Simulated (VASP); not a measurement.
A run of VASP 6.6.1 is set up as follows.

INCAR

```
ALGO     = Normal         # electronic algorithm
EDIFF    = 1E-6           # SCF threshold, eV
ENCUT    = 600            # plane-wave cutoff, eV
GGA      = PE             # functional
GGA_COMPAT= F            
ISIF     = 2              # what is computed and relaxed
ISMEAR   = 0              # smearing method
LASPH    = T              # aspherical terms in the spheres
LCHARG   = T              # write CHGCAR
LELF     = T              # ELF
LREAL    = F              # projectors in reciprocal space
LVHAR    = T            
LWAVE    = F              # write WAVECAR
NBANDS   = 33             # bands
NELM     = 120            # most SCF steps
PREC     = Accurate       # precision mode
SIGMA    = 0.15           # smearing width, eV
```

KPOINTS

```
k-points
0
Gamma
  4 4 2
```

Contents of POSCAR:

```
Ta2SN4
1.0
    2.9582900754      0.0000000000      0.0000000000
    0.0000000000      2.9582900754      0.0000000000
    0.0000000000      0.0000000000      9.4106614897
Ta S N
2 1 4
Direct
    0.5000000000      0.0000000000      0.8296515283
    0.0000000000      0.5000000000      0.1703484717
    0.5000000000      0.5000000000      0.5000000000
    0.5000000000      0.0000000000      0.2360286103
    0.0000000000      0.5000000000      0.7639713897
    0.5000000000      0.5000000000      0.0000000000
    0.0000000000      0.0000000000      0.0000000000
```

Potentials or basis: VASP PAW PBE potentials, release 64 (Ta_pv, S, N).

Command:

```bash
$ cat potpaw_PBE.64/Ta_pv/POTCAR potpaw_PBE.64/S/POTCAR potpaw_PBE.64/N/POTCAR > POTCAR
$ mpirun -np 1 vasp_std > vasp.out
```

(1) Estimate the band gap on the k mesh.

(2) Predict the largest force.

(3) What does it give for the pressure?

Results:

(1) zero (bands 24 and 25 overlap by 1.78 eV).

(2) 0.073 eV/Å.

(3) 0.2 GPa.

Caveat: the k points lie up to 0.53 Å⁻¹ apart, too coarse for converged energies and pressures of a metal; spin-orbit coupling is left out, which moves the levels of the heavy elements.

Cost: the PBE single point behind this (7 atoms in its input) took 32 s of wall time on one MPI rank of Intel Xeon 8481C. The host was shared with other jobs, which can slow a run.
